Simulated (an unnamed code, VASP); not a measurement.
This is a calculation of Cs for VASP 6.6.1.

Contents of INCAR:

```
SYSTEM = Cs
PREC = Accurate
ENCUT = 520
EDIFF = 1E-6
ISMEAR = -1
SIGMA = 0.05
LREAL = .FALSE.
LASPH = .TRUE.
NELM = 80
ALGO = Normal
ISIF = 2
LWAVE = .FALSE.
LCHARG = .FALSE.
GGA = PE
NBANDS = 16
```

KPOINTS

```
regular mesh
0
G
  6 6 3
  0 0 0
```

Contents of POSCAR:

```
Cs
1.0
    5.4910764797      0.0000000000      0.0000000000
   -2.7455382399      4.7554117256      0.0000000000
    0.0000000000      0.0000000000      9.1333490404
Cs
2
Direct
    0.6666666667      0.3333333333      0.7500000000
    0.3333333333      0.6666666667      0.2500000000
```

Potentials or basis: VASP PAW PBE potentials, release 64 (Cs_sv).

Command:

```sh
$ cat potpaw_PBE.64/Cs_sv/POTCAR > POTCAR
$ mpirun -np 1 vasp_std > vasp.out
```

Q: Translate it to the unnamed code. Potentials there: unnamed-code PAW.

A: As run (the cutoff follows the program's own potentials):

Contents of input.yaml:

```yaml
crystal:
  lattice:
    - [5.4910764797, 0.0, 0.0]
    - [-2.7455382399, 4.7554117256, 0.0]
    - [0.0, 0.0, 9.1333490404]
  atoms:
    - { symbol: Cs, position: [0.6666666667, 0.3333333333, 0.75] }
    - { symbol: Cs, position: [0.3333333333, 0.6666666667, 0.25] }
hamiltonian:
  xc: pbe
  pseudopotentials: { kind: paw }
kpoints:
  mp_grid: { grid: [6, 6, 3] }
scf:
  occupations: { method: fermi_dirac, width: 0.05 }
output:
  forces: true
  stress: true
  eigenvalues: true
```

Potentials or basis: unnamed-code PAW.

Run with:

```bash
$ dft run input.yaml --threads 2 --pin off --max-ram 5120MiB --backend cpu --events-out ev --progress --plain --runs-dir out
```

Both were run:

|  | VASP | unnamed code | unnamed code less VASP |
| --- | --- | --- | --- |
| gap on the k mesh at the Fermi level (eV) | none | none | - |
| pressure (GPa) | 0.0 | 0.0 | +0.01 |
| traceless stress, the component that is largest in VASP (GPa) | -0.06 | -0.06 | +0.001 |

A gap of «none» marks a metal or a gap that the smearing closes.

Neither program's run includes spin-orbit coupling.

How long it took:

- unnamed code: 2.2 s of wall time on 2 threads of an Intel Xeon at 2.7 GHz, started by `dft run input.yaml --threads 2 --pin off --max-ram 5120MiB --backend cpu --events-out ev --progress --plain --runs-dir out`.

Each time is that of a single run on a host shared with other jobs, which can slow it. A time includes anything else that the run computed. The unnamed code was a development build. These times show the scale of the cost.
